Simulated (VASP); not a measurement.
A run of VASP 6.6.1 is set up as follows.

Contents of INCAR:

```
PREC     = Accurate       # precision mode
ENCUT    = 500            # plane-wave cutoff, eV
EDIFF    = 1E-6           # SCF threshold, eV
ISMEAR   = -1             # smearing method
SIGMA    = 0.02           # smearing width, eV
LREAL    = False          # projectors in reciprocal space
LASPH    = True           # aspherical terms in the spheres
NELM     = 120            # most SCF steps
ALGO     = Normal         # electronic algorithm
ISIF     = 2              # what is computed and relaxed
LWAVE    = False          # write WAVECAR
LCHARG   = True           # write CHGCAR
GGA      = PS             # functional
LELF     = True           # ELF
LVHAR    = True         
NBANDS   = 28             # bands
GGA_COMPAT= False
```

Contents of KPOINTS:

```
Automatic mesh
0
Gamma
  4 4 4
```

The input POSCAR:

```
Sn2TeSe
1.0
    4.3809765361      0.0000000000      0.0000000000
    0.0000000000      4.3809765361      0.0000000000
    0.0000000000      0.0000000000      6.2262160438
Se Sn Te
1 2 1
Direct
    0.0000000000      0.0000000000      0.0000000000
    0.0000000000      0.0000000000      0.5000000000
    0.5000000000      0.5000000000      0.0000000000
    0.5000000000      0.5000000000      0.5000000000
```

Potentials or basis: VASP PAW PBE potentials, release 64 (Se, Sn_d, Te).

The run is started by

```bash
$ cat potpaw_PBE.64/Se/POTCAR potpaw_PBE.64/Sn_d/POTCAR potpaw_PBE.64/Te/POTCAR > POTCAR
$ mpirun -np 1 vasp_std > vasp.out
```

Q: What does it give for the band gap on the k mesh?

A: 0.09 eV.

Q: Predict the pressure.

A: -2.0 GPa.

Stress tensor (GPa, compression positive):
```
-1.85  0.00  0.00
 0.00 -1.85  0.00
 0.00  0.00 -2.22
```

Caveat: semilocal functionals underestimate gaps, and a narrow one can read as zero; the PAW data sets were made with another functional, which shifts forces and pressure a little; spin-orbit coupling is left out, which moves the levels of the heavy elements. A k mesh can miss the band edges.

A run of the PBEsol single point behind this (4 atoms in its input) took 40 s of wall time on one MPI rank of Intel Xeon 8481C. The host was shared with other jobs, which can slow a run.
